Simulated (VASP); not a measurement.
# BaY (Cmcm) in VASP: further runs

Runs on BaY. Level: PBE. Tasks: single point.

Everything below comes from runs of VASP 6.6.1. Logs are shortened: lines on timing, memory, paths and dates and some standing lists are left out, and cuts for length are marked.

## 1. The cell of the first run

The structure is orthorhombic, space group Cmcm (No. 63). Conventional cell: a = 4.587 Å, b = 12.102 Å, c = 4.556 Å, α = 90.00°, β = 90.00°, γ = 90.00°. Within 4.3 Å of Ba (site symmetry m2m) lie 7 Y at 3.30 to 3.68 Å and 6 Ba at 4.10 to 4.20 Å. Within 3.5 Å of Y (site symmetry m2m) lie 2 Y at 2.58 Å and 6 Ba at 3.30 to 3.43 Å.

## 2. Single point, PBE

Input file INCAR:

```
ALGO = Normal
EDIFF = 1E-7
ENCUT = 520
GGA = PE
ISIF = 2
ISMEAR = 0
LASPH = T
LCHARG = F
LREAL = F
LWAVE = F
NBANDS = 29
NELM = 80
PREC = Accurate
SIGMA = 0.1
```

Input file KPOINTS:

```
k-points
0
Gamma
  4 4 4
```

Input file POSCAR:

```
BaY
1.0
    2.2932885244     -6.0508727621      0.0000000000
    2.2932885244      6.0508727621      0.0000000000
    0.0000000000      0.0000000000      4.5555866634
Ba Y
2 2
Direct
    0.8540000000      0.1460000000      0.7500000000
    0.1460000000      0.8540000000      0.2500000000
    0.5500000000      0.4500000000      0.7500000000
    0.4500000000      0.5500000000      0.2500000000
```

Potentials or basis: VASP PAW PBE potentials, release 64 (Ba_sv, Y_sv).

Run with:

```console
$ cat potpaw_PBE.64/Ba_sv/POTCAR potpaw_PBE.64/Y_sv/POTCAR > POTCAR
$ mpirun -np 1 vasp_std > vasp.out
```

OUTCAR:

```text
EDIFF = 1E-7
   ENCUT = 520
   GGA = PE
   ISIF = 2
   ISMEAR = 0
   LASPH = T
   LREAL = F
   NELM = 80
   PREC = Accurate

 ion  position               nearest neighbor table
   1  0.854  0.146  0.750-   3 3.30   3 3.30   4 3.43   4 3.43   4 3.43   4 3.43   3 3.68   2 4.10
                             2 4.10   2 4.10   2 4.10   2 4.20   2 4.20
   2  0.146  0.854  0.250-   4 3.30   4 3.30   3 3.43   3 3.43   3 3.43   3 3.43   4 3.68   1 4.10
                             1 4.10   1 4.10   1 4.10   1 4.20   1 4.20
   3  0.550  0.450  0.750-   4 2.58   4 2.58   1 3.30   1 3.30   2 3.43   2 3.43   2 3.43   2 3.43
                             1 3.68
   4  0.450  0.550  0.250-   3 2.58   3 2.58   2 3.30   2 3.30   1 3.43   1 3.43   1 3.43   1 3.43
                             2 3.68

  LATTYP: Found a base centered orthorhombic cell.
 ALAT       =     4.5865770488
 B/A-ratio  =     2.6385135136
 C/A-ratio  =     0.9932432433

  Lattice vectors:

 A1 = (   2.2932885244,  -6.0508727621,   0.0000000000)
 A2 = (   2.2932885244,   6.0508727621,   0.0000000000)
 A3 = (   0.0000000000,   0.0000000000,   4.5555866634)

Analysis of symmetry for initial positions (statically):
=====================================================================
 Subroutine PRICEL returns:
 Original cell was already a primitive cell.

 Routine SETGRP: Setting up the symmetry group for a
 base centered orthorhombic supercell.

 Subroutine GETGRP returns: Found  8 space group operations
 (whereof  4 operations were pure point group operations)
 out of a pool of  8 trial point group operations.

The static configuration has the point symmetry C_2h.
 The point group associated with its full space group is D_2h.

Analysis of symmetry for dynamics (positions and initial velocities):
=====================================================================
 Subroutine PRICEL returns:
 Original cell was already a primitive cell.

 Routine SETGRP: Setting up the symmetry group for a
 base centered orthorhombic supercell.

 Subroutine GETGRP returns: Found  8 space group operations
 (whereof  4 operations were pure point group operations)
 out of a pool of  8 trial point group operations.

The dynamic configuration has the point symmetry C_2h.
 The point group associated with its full space group is D_2h.

 Subroutine INISYM returns: Found  8 space group operations
 (whereof  4 operations are pure point group operations),
 and found     1 'primitive' translations

[... 93 lines left out ...]
   NELM   =     80;   NELMIN=  2; NELMDL= -5     # of ELM steps
   EDIFF  = 0.1E-06   stopping-criterion for ELM
   LREAL  =      F    real-space projection
   EDIFFG = 0.1E-05   stopping-criterion for IOM
   NSW    =      0    number of steps for IOM
   IBRION =     -1    ionic relax: 0-MD 1-quasi-New 2-CG
   NFREE  =      0    steps in history (QN), initial steepest desc. (CG)
   ISIF   =      2    stress and relaxation
   ISYM   =      2    0-nonsym 1-usesym 2-fastsym
   POTIM  = 0.5000    time-step for ionic-motion
   TEBEG  =    0.0;   TEEND  =   0.0 temperature during run
   PSTRESS=    0.0 pullay stress
   NELECT =      42.0000    total number of electrons
   NUPDOWN=      -1.0000    fix difference up-down
   EMIN   =  10.00;   EMAX   =-10.00  energy-range for DOS
   EFERMI =   0.00;   METHOD = LEGACY
   ISMEAR =     0;   SIGMA  =   0.10  broadening in eV -4-tet -1-fermi 0-gaus
   EFERMI_NEDOS =   21; number of points for ismear=-14 and -15
   IALGO  =     38    algorithm
   IMIX   =      4    mixing-type and parameters
     AMIX     =   0.40;   BMIX     =  1.00
     AMIX_MAG =   1.60;   BMIX_MAG =  1.00
  volume/ion in A,a.u.               =      31.61       213.30
  Fermi-wavevector in a.u.,A,eV,Ry     =   1.133812  2.142593 17.490682  1.285529
  Thomas-Fermi vector in A             =   2.270515
   LORBIT       =      0    0 simple, 1 ext, 2 COOP (PROOUT), +10 PAW based schemes
   GGA     = PE    functional components
   LHFCALC =     F    Hartree Fock is set to
   AEXX    =    0.0000 exact exchange contribution
   IVDW    =     0    specifies the selected vdW correction
   LEPSILON=     F    determine dielectric tensor
   LRPA    =     F    only Hartree local field effects (RPA)
 non-spin polarized calculation
 Gauss-broadening in eV      SIGMA  =   0.10
  energy-cutoff  :      520.00
  volume of cell :      126.43
 maximum number of plane-waves:      3430
   NGX = 25   NGY = 25   NGZ = 17

 number of electron      41.9999997 magnetization

 Free energy of the ion-electron system (eV)
  ---------------------------------------------------
  ext. energy  EPLUGINS =         0.00000000
  ---------------------------------------------------
  free energy    TOTEN  =       -11.92122632 eV

  energy without entropy =      -11.89659885  energy(sigma->0) =      -11.90891259

 E-fermi :   3.7849     XC(G=0):  -9.6390

 val. band max:        3.7531313744   @ k =   0.5000   0.0000   0.2500
 cond. band min:       3.8772186157   @ k =   0.2500   0.0000   0.5000
 fundamental gap:      0.1240872413
 Fermi energy:         3.7848576274

 k-point     1 :       0.0000    0.0000    0.0000
  band No.  band energies     occupation
      1     -38.6875      2.00000
      2     -37.9575      2.00000
      3     -23.9320      2.00000
      4     -23.8250      2.00000
      5     -20.0921      2.00000
      6     -18.7569      2.00000
[... 661 lines left out ...]
     28       5.3502      0.00000
     29       8.1090      0.00000

------------------------ aborting loop because EDIFF is reached ----------------------------------------

  FORCE on cell =-STRESS in cart. coord.  units (eV):
  Direction    XX          YY          ZZ          XY          YZ          ZX
  --------------------------------------------------------------------------------------
  -------------------------------------------------------------------------------------
  Total        8.3572314     10.5977055     14.3058447      0.0000000     -0.0000000      0.0000000
  in kB      105.9063456    134.2985739    181.2896712      0.0000000     -0.0000000      0.0000000
  external PRESSURE =     140.4981969 kB  Pullay stress =       0.0000000 kB

 VOLUME and BASIS-vectors are now :
 -----------------------------------------------------------------------------
  energy-cutoff  :      520.00
  volume of cell :      126.43
      direct lattice vectors                 reciprocal lattice vectors
     2.293288524 -6.050872762  0.000000000     0.218027516 -0.082632708  0.000000000
     2.293288524  6.050872762  0.000000000     0.218027516  0.082632708  0.000000000
     0.000000000  0.000000000  4.555586663     0.000000000  0.000000000  0.219510696

 POSITION                                       TOTAL-FORCE (eV/Angst)
 -----------------------------------------------------------------------------------
      2.29329     -4.28402      3.41669         0.000000      1.237699     -0.000000
      2.29329      4.28402      1.13890         0.000000     -1.237699     -0.000000
      2.29329     -0.60509      3.41669         0.000000     -2.559639      0.000000
      2.29329      0.60509      1.13890         0.000000      2.559639      0.000000
 -----------------------------------------------------------------------------------
    total drift:                                0.000000     -0.000000      0.000000

  FREE ENERGIE OF THE ION-ELECTRON SYSTEM (eV)
  ---------------------------------------------------
  free  energy   TOTEN  =       -11.9212263171 eV

  energy  without entropy=      -11.8965988530  energy(sigma->0) =      -11.90891259
```

OSZICAR:

```text
N       E                     dE             d eps       ncg     rms          rms(c)
DAV:   1     0.286685923652E+03    0.28669E+03   -0.20479E+04  1218   0.135E+03
DAV:   2     0.946237494973E+01   -0.27722E+03   -0.27074E+03  1592   0.316E+02
DAV:   3    -0.115107624757E+02   -0.20973E+02   -0.20105E+02  1932   0.651E+01
DAV:   4    -0.126087749626E+02   -0.10980E+01   -0.10843E+01  1791   0.124E+01
DAV:   5    -0.126309329875E+02   -0.22158E-01   -0.22139E-01  1660   0.172E+00    0.326E+01
DAV:   6    -0.119548207852E+02    0.67611E+00   -0.19542E+00  1326   0.626E+00    0.160E+01
DAV:   7    -0.119106866643E+02    0.44134E-01   -0.77704E-01  1618   0.385E+00    0.391E+00
DAV:   8    -0.119208569187E+02   -0.10170E-01   -0.10869E-01  1627   0.120E+00    0.119E+00
DAV:   9    -0.119214000290E+02   -0.54311E-03   -0.19173E-02  1395   0.864E-01    0.291E-01
DAV:  10    -0.119212323701E+02    0.16766E-03   -0.27068E-03  1738   0.270E-01    0.130E-01
DAV:  11    -0.119212321623E+02    0.20773E-06   -0.34445E-04  1424   0.119E-01    0.485E-02
DAV:  12    -0.119212267974E+02    0.53650E-05   -0.37682E-05  1458   0.355E-02    0.122E-02
DAV:  13    -0.119212260539E+02    0.74349E-06   -0.33111E-06  1794   0.957E-03    0.390E-03
DAV:  14    -0.119212262656E+02   -0.21170E-06   -0.28455E-07  1154   0.274E-03    0.110E-03
DAV:  15    -0.119212263171E+02   -0.51556E-07   -0.38945E-08   854   0.116E-03
   1 F= -.11921226E+02 E0= -.11908913E+02  d E =-.246275E-01
```

Run time: 42 s. Hardware: 1 thread of Intel Xeon 6975P-C (Granite Rapids), shared host; peak memory 0.31 GiB.

Results:

```yaml
Free_energy: -11.9212 eV
Pressure: 14.0 GPa
Largest_force: 2.560 eV/Å
Band_gap_on_the_k_mesh: zero (bands 21 and 22 overlap by 0.72 eV)
```

Forces on the atoms (eV/Å):
```
Ba   0.000  1.238  0.000
Ba   0.000 -1.238  0.000
Y    0.000 -2.560  0.000
Y    0.000  2.560  0.000
```

Levels at points of the mesh, in eV from the Fermi level:
```csv
k point,band 17,band 18,band 19,band 20,band 21,band 22,band 23,band 24,band 25,band 26
"(0.00, 0.00, 0.00)",-3.21,-1.49,-1.07,-0.85,-0.71,0.86,1.30,1.33,1.85,2.02
"(0.50, 0.00, 0.00)",-1.10,-0.99,-0.88,-0.58,-0.04,0.47,0.79,0.85,1.01,1.88
"(0.50, 0.50, 0.00)",-1.96,-1.61,-1.50,-0.97,-0.56,0.22,0.65,0.83,1.47,2.00
"(0.00, 0.00, 0.50)",-1.80,-1.80,-0.84,-0.84,0.18,0.18,1.16,1.16,1.16,1.16
"(0.50, 0.00, 0.50)",-0.98,-0.98,-0.64,-0.64,-0.05,-0.05,1.36,1.36,1.85,1.85
"(0.50, 0.50, 0.50)",-1.38,-1.38,-0.99,-0.99,-0.35,-0.35,1.06,1.06,1.15,1.15
```

Caveat: the k points lie up to 0.37 Å⁻¹ apart, too coarse for converged energies and pressures of a metal; spin-orbit coupling is left out, which moves the levels of the heavy elements; forces of over 1 eV/Å act on the atoms, so gaps and moduli don't describe the material at rest.

## 3. Single point, PBE

This run uses another cell than the first one, of 43.25 Å³/atom.

Input file INCAR:

```
  PREC = Accurate
  ENCUT = 520
  EDIFF = 1E-6
  ISMEAR = 0
  SIGMA = 0.1
  LREAL = False
  LASPH = True
  NELM = 80
  ALGO = Normal
  ISIF = 2
  LWAVE = False
  LCHARG = False
  GGA = PE
  NBANDS = 29
```

Input file KPOINTS:

```
Automatic mesh
0
Gamma
  4 4 4
```

Input file POSCAR:

```
BaY
1.0
    1.8878411736     -7.4892465924      0.0000000000
    1.8878411736      7.4892465924      0.0000000000
    0.0000000000      0.0000000000      6.1187452427
Ba Y
2 2
Direct
    0.8276109374      0.1723890626      0.7500000000
    0.1723890626      0.8276109374      0.2500000000
    0.5563395626      0.4436604374      0.7500000000
    0.4436604374      0.5563395626      0.2500000000
```

Potentials or basis: VASP PAW PBE potentials, release 64 (Ba_sv, Y_sv).

Run with:

```console
$ cat potpaw_PBE.64/Ba_sv/POTCAR potpaw_PBE.64/Y_sv/POTCAR > POTCAR
$ mpirun -np 1 vasp_std > vasp.out
```

Wall time 80 s (1 thread of Intel Xeon 6975P-C (Granite Rapids), shared host); peak memory 0.44 GiB.

The run converged. Its results:

| Quantity | Value |
| --- | --- |
| Free energy | -15.6149 eV |
| Pressure | 0.1 GPa |
| Largest force | 0.008 eV/Å |
| Band gap on the k mesh | zero (bands 21 and 22 overlap by 0.66 eV) |

Forces in eV/Å, atoms in the order of the input:
```
Ba   0.000 -0.001  0.000
Ba   0.000  0.001  0.000
Y    0.000 -0.008  0.000
Y    0.000  0.008  0.000
```

Stress tensor (GPa, compression positive):
```
0.17 0.00 0.00
0.00 0.16 0.00
0.00 0.00 0.05
```

Levels at points of the mesh, in eV from the Fermi level:
```csv
k point,band 19,band 20,band 21,band 22,band 23,band 24
"(0.00, 0.00, 0.00)",-0.67,-0.63,-0.09,0.06,0.46,0.55
"(0.50, 0.00, 0.00)",-0.73,-0.63,-0.42,-0.19,0.02,0.24
"(0.50, 0.50, 0.00)",-0.63,-0.51,-0.35,0.18,0.59,0.96
"(0.00, 0.00, 0.50)",-1.19,-1.19,0.37,0.37,0.79,0.79
"(0.50, 0.00, 0.50)",-0.63,-0.63,-0.10,-0.10,0.61,0.61
"(0.50, 0.50, 0.50)",-1.09,-1.09,0.13,0.13,0.38,0.38
```

Caveat: the k points lie up to 0.43 Å⁻¹ apart, too coarse for converged energies and pressures of a metal; spin-orbit coupling is left out, which moves the levels of the heavy elements.

## 4. Single point, PBE

This run uses another cell than the first one, of 43.41 Å³/atom.

Input file INCAR:

```
SYSTEM = BaY
PREC     = Accurate       ! precision mode
ENCUT    = 520            ! plane-wave cutoff, eV
EDIFF    = 1E-7           ! SCF threshold, eV
ISMEAR   = 0              ! smearing method
SIGMA    = 0.1            ! smearing width, eV
LREAL    = .FALSE.        ! projectors in reciprocal space
LASPH    = .TRUE.         ! aspherical terms in the spheres
NELM     = 80             ! most SCF steps
ALGO     = Fast           ! electronic algorithm
ISIF     = 2              ! what is computed and relaxed
LWAVE    = .FALSE.        ! write WAVECAR
LCHARG   = .FALSE.        ! write CHGCAR
GGA      = PE             ! functional
NBANDS   = 29             ! bands
```

Input file KPOINTS:

```
Automatic mesh
0
G
  6 6 4
  0 0 0
```

Input file POSCAR:

```
BaY
1.0
    1.9024025068     -7.4714926369      0.0000000000
    1.9024025068      7.4714926369      0.0000000000
    0.0000000000      0.0000000000      6.1082227708
Ba Y
2 2
Direct
    0.8278866396      0.1721133604      0.7500000000
    0.1721133604      0.8278866396      0.2500000000
    0.5561700907      0.4438299093      0.7500000000
    0.4438299093      0.5561700907      0.2500000000
```

Potentials or basis: VASP PAW PBE potentials, release 64 (Ba_sv, Y_sv).

Run with:

```console
$ cat potpaw_PBE.64/Ba_sv/POTCAR potpaw_PBE.64/Y_sv/POTCAR > POTCAR
$ mpirun -np 1 vasp_std > vasp.out
```

OUTCAR:

```text
SYSTEM = BaY
   PREC = Accurate
   ENCUT = 520
   EDIFF = 1E-7
   ISMEAR = 0
   LREAL = .FALSE.
   LASPH = .TRUE.
   NELM = 80
   ISIF = 2
   GGA = PE

 ion  position               nearest neighbor table
   1  0.828  0.172  0.750-   3 3.91   3 3.91   4 3.99   4 3.99   4 3.99   4 3.99   3 4.06   2 4.29
                             2 4.29   2 4.29   2 4.29
   2  0.172  0.828  0.250-   4 3.91   4 3.91   3 3.99   3 3.99   3 3.99   3 3.99   4 4.06   1 4.29
                             1 4.29   1 4.29   1 4.29
   3  0.556  0.444  0.750-   4 3.49   4 3.49   1 3.91   1 3.91   2 3.99   2 3.99   2 3.99   2 3.99
                             1 4.06
   4  0.444  0.556  0.250-   3 3.49   3 3.49   2 3.91   2 3.91   1 3.99   1 3.99   1 3.99   1 3.99
                             2 4.06
[... 976 lines left out ...]
  -------------------------------------------------------------------------------------
  Total        0.5144119      0.0906684      0.0432165      0.0000000      0.0000000      0.0000000
  in kB        4.7464289      0.8365881      0.3987545      0.0000000      0.0000000      0.0000000
  external PRESSURE =       1.9939238 kB  Pullay stress =       0.0000000 kB

 VOLUME and BASIS-vectors are now :
 -----------------------------------------------------------------------------
  energy-cutoff  :      520.00
  volume of cell :      173.64
      direct lattice vectors                 reciprocal lattice vectors
     1.902402507 -7.471492637  0.000000000     0.262825558 -0.066921032  0.000000000
     1.902402507  7.471492637  0.000000000     0.262825558  0.066921032  0.000000000
     0.000000000  0.000000000  6.108222771     0.000000000  0.000000000  0.163713741

 POSITION                                       TOTAL-FORCE (eV/Angst)
 -----------------------------------------------------------------------------------
      1.90240     -4.89961      4.58117         0.000000     -0.006379     -0.000000
      1.90240      4.89961      1.52706         0.000000      0.006379      0.000000
      1.90240     -0.83935      4.58117         0.000000      0.009537      0.000000
      1.90240      0.83935      1.52706         0.000000     -0.009537      0.000000
 -----------------------------------------------------------------------------------
    total drift:                                0.000000      0.000000      0.000000

  FREE ENERGIE OF THE ION-ELECTRON SYSTEM (eV)
  ---------------------------------------------------
  free  energy   TOTEN  =       -15.5802290859 eV

  energy  without entropy=      -15.5349537028  energy(sigma->0) =      -15.55759139
```

OSZICAR:

```text
N       E                     dE             d eps       ncg     rms          rms(c)
DAV:   1     0.276486275403E+03    0.27649E+03   -0.19305E+04  2262   0.129E+03
DAV:   2     0.580247496605E+01   -0.27068E+03   -0.26458E+03  3070   0.297E+02
[... 13 lines left out ...]
RMM:  70    -0.155802289437E+02   -0.13414E-06   -0.15725E-06  1152   0.171E-03    0.148E-02
RMM:  71    -0.155802285324E+02    0.41127E-06   -0.14635E-06  2173   0.221E-03    0.138E-02
RMM:  72    -0.155802287272E+02   -0.19477E-06   -0.12456E-06  1150   0.159E-03    0.140E-02
RMM:  73    -0.155802289768E+02   -0.24964E-06   -0.10662E-06  1403   0.166E-03    0.142E-02
RMM:  74    -0.155802290136E+02   -0.36824E-07   -0.10929E-06  1054   0.141E-03    0.141E-02
RMM:  75    -0.155802290859E+02   -0.72290E-07   -0.81617E-07   946   0.132E-03
   1 F= -.15580229E+02 E0= -.15557591E+02  d E =-.452754E-01
```

stdout:

```text
POSCAR found type information on POSCAR BaY
 POSCAR found :  2 types and       4 ions
[... 46 lines left out ...]
 num prob  num prob  num prob  num prob  num prob  num prob  num prob  num prob  num prob  num prob  num prob  num prob  num prob  num prob  num prob  num prob  num prob  num prob  num prob  num prob  num prob  num prob  num prob  num prob  num prob  num prob  num prob  num prob  num prob  num prob  num prob  num prob  num prob RMM:  39    -0.155802008240E+02   -0.31789E-05   -0.37735E-05  1717   0.749E-03    0.194E-02
WARNING in EDDRMM: call to ZHEGV failed, returncode =   8  4     18
 num prob  num prob  num prob  num prob  num prob  num prob  num prob  num prob  num prob  num prob  num prob  num prob  num prob  num prob  num prob
```

Run time: 12 min. Hardware: 1 thread of Intel Xeon 6975P-C (Granite Rapids), shared host; peak memory 0.56 GiB.

Results:

```
Free energy            : -15.5802 eV
Pressure               : 0.2 GPa
Largest force          : 0.010 eV/Å
Band gap on the k mesh : zero (bands 21 and 22 overlap by 0.77 eV)
```

Forces in eV/Å, atoms in the order of the input:
```
Ba   0.000 -0.006  0.000
Ba   0.000  0.006  0.000
Y    0.000  0.010  0.000
Y    0.000 -0.010  0.000
```

Stress tensor (GPa, compression positive):
```
0.47 0.00 0.00
0.00 0.08 0.00
0.00 0.00 0.04
```

Caveat: spin-orbit coupling is left out, which moves the levels of the heavy elements.

## 5. The runs side by side

| cell | k mesh | gap on the mesh (eV) | pressure (GPa) | largest force (eV/Å) |
| --- | --- | --- | --- | --- |
| a = 6.471, b = 6.471, c = 4.556 Å, angles 90.0, 90.0, 138.5°, 4 atoms, atomic positions A | 4 × 4 × 4 | none | 14.0 | 2.56 |
| a = 7.724, b = 7.724, c = 6.119 Å, angles 90.0, 90.0, 151.7°, 4 atoms, atomic positions B | 4 × 4 × 4 | none | 0.1 | 0.01 |
| a = 7.710, b = 7.710, c = 6.108 Å, angles 90.0, 90.0, 151.4°, 4 atoms, atomic positions C | 6 × 6 × 4 | none | 0.2 | 0.01 |

Alike in all rows: task single point; level PBE; potentials or basis VASP PAW PBE potentials, release 64 (Ba_sv, Y_sv); no spin polarisation; cutoff (eV) 520; smearing gaussian 0.1 eV.

Caveats: some runs use coarse meshes; spin-orbit coupling is left out, which moves the levels of the heavy elements; forces of over 1 eV/Å act on the atoms, so gaps and moduli don't describe the material at rest (at least some runs).

Absolute energies hang on the potentials; compare differences alone.

The gap in the log of VASP goes by the Fermi energy; the results here count the filled bands.